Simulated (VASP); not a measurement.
A run of VASP 6.6.1 is set up as follows.

INCAR

```
  PREC = Accurate
  ENCUT = 520
  EDIFF = 1E-7
  ISMEAR = -1
  SIGMA = 0.05
  LREAL = F
  LASPH = T
  NELM = 80
  ALGO = Normal
  ISIF = 2
  LWAVE = F
  LCHARG = T
  GGA = PE
  LELF = T
  LVHAR = T
  NBANDS = 21
```

Contents of KPOINTS:

```
Automatic mesh
0
Gamma
  13 13 7
```

File POSCAR:

```
Ru
1.0
    2.7058000000      0.0000000000      0.0000000000
   -1.3529000000      2.3432915376      0.0000000000
    0.0000000000      0.0000000000      4.2819000000
Ru
2
Direct
    0.1933333333      0.5966666667      0.1450000000
    0.8066666667      0.4033333333      0.8550000000
```

Potentials or basis: VASP PAW PBE potentials, release 64 (Ru_pv).

Run with:

```console
$ cat potpaw_PBE.64/Ru_pv/POTCAR > POTCAR
$ mpirun -np 1 vasp_std > vasp.out
```

Task: Estimate the pressure.

Result: 282.0 GPa.

Task: What does it give for the largest force?

Result: 69.539 eV/Å.

Task: Estimate the band gap on the k mesh.

Result: Zero (bands 14 and 15 overlap by 2.01 eV).

Stress tensor (GPa, compression positive):
```
278.95 117.28 224.94
117.28 143.52 129.87
224.94 129.87 423.49
```

Caveat: the cell differs from its parent crystal (shortest bond scaled by 0.58); atoms lie so close that the PAW spheres overlap strongly, which falsifies energies and pressures; the stress differs along the axes, from 144 to 423 GPa; forces of over 1 eV/Å act on the atoms, so gaps and moduli don't describe the material at rest.

Timing: the PBE single point behind this (2 atoms in its input) took 2 min on one MPI rank of Intel Xeon Platinum 8259CL (Skylake/Cascade Lake). The host was shared, so the time is rough.
